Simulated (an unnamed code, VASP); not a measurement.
## TiCo3 in VASP and in the unnamed code

```
CELL_PARAMETERS angstrom
3.64104 0.00000 0.00000
0.00000 3.64104 0.00000
0.00000 0.00000 3.64104
ATOMIC_POSITIONS crystal
Co 0.50000 0.50000 0.00000
Co 0.50000 0.00000 0.50000
Co 0.00000 0.50000 0.50000
Ti 0.00000 0.00000 0.00000
```

Change from the starting cell: volume scaled by 1.06.

Alike in both runs: task single point; functional PBEsol; k mesh 8 × 8 × 8; occupations fermi-dirac, width 0.05 eV; collinear spin.

```csv
,VASP,unnamed code
version,VASP 6.6.1,unnamed code
potentials or method,"VASP PAW PBE potentials, release 64 (Co, Ti_sv), cutoff 520 eV","all-electron LAPW, scalar-relativistic"
```

VASP gave:

```
gap on the k mesh at the Fermi level (eV)                     : none
pressure (GPa)                                                : -14.3
net moment per atom (μB)                                      : 0.67
size of the moment on the site where the two differ most (μB) : 1.08
```

Q: Estimate the unnamed code's values.

A: gap on the k mesh at the Fermi level (eV): none; pressure (GPa): -14.0; net moment per atom (μB): 0.67; size of the moment on the site where the two differ most (μB): 1.10.

VASP's potentials were made for PBE, not for PBEsol. Site moments also hang on the region over which each program counts them. A gap of «none» marks a metal or a gap that the smearing closes. The unnamed code ran all-electron here, and VASP with PAW potentials.

How long it took:

- unnamed code: 11 s of wall time on 4 threads of an Intel Xeon 6975P-C (Granite Rapids), started by `dft run input.yaml --threads 4 --pin off --max-ram 12288MiB --backend cpu --events-out ev --progress --plain --runs-dir out`.

Each run was timed once on a host shared with other jobs, which can slow it. A time includes anything else that the run computed. The unnamed code was a development build. These times show the scale of the cost.
